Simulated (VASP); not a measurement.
Here is a VASP 6.6.1 calculation.

Contents of INCAR:

```
SYSTEM = VMoS3
PREC = Accurate ; ENCUT = 500
EDIFF = 1E-6 ; ISMEAR = 0
SIGMA = 0.15 ; LREAL = .False.
LASPH = .True. ; NELM = 200
ALGO = Normal ; ISIF = 2
LWAVE = .False. ; LCHARG = .True.
ISPIN = 2 ; MAGMOM = 2 1 0 0 0
LORBIT = 11 ; LMAXMIX = 4
GGA = PE ; LELF = .True.
LVHAR = .True. ; NBANDS = 34
GGA_COMPAT = .False.
```

Contents of KPOINTS:

```
Automatic mesh
0
Gamma
  3 3 3
  0 0 0
```

Contents of POSCAR:

```
VMoS3
1.0
    4.6834432211      0.0000000000      0.0000000000
    0.0000000000      4.6834432211      0.0000000000
    0.0000000000      0.0000000000      4.6834432211
V Mo S
1 1 3
Direct
    0.5000000000      0.5000000000      0.5000000000
    0.0000000000      0.0000000000      0.0000000000
    0.5000000000      0.0000000000      0.0000000000
    0.0000000000      0.5000000000      0.0000000000
    0.0000000000      0.0000000000      0.5000000000
```

Potentials or basis: VASP PAW PBE potentials, release 64 (V_sv, Mo_sv, S).

Command:

```bash
$ cat potpaw_PBE.64/V_sv/POTCAR potpaw_PBE.64/Mo_sv/POTCAR potpaw_PBE.64/S/POTCAR > POTCAR
$ mpirun -np 1 vasp_std > vasp.out
```

Q: What does it give for the pressure?

A: 0.0 GPa.

Q: Predict the site moments.

A: V -0.26; Mo +0.80; S -0.03 μB.

Q: Predict the net moment.

A: 0.59 μB per cell.

Caveat: the k points lie up to 0.45 Å⁻¹ apart.

The PBE single point behind this (5 atoms in its input) took 1.8 min (wall time) on one MPI rank of Intel Xeon (Emerald Rapids). The host was shared with other jobs, which can slow a run.
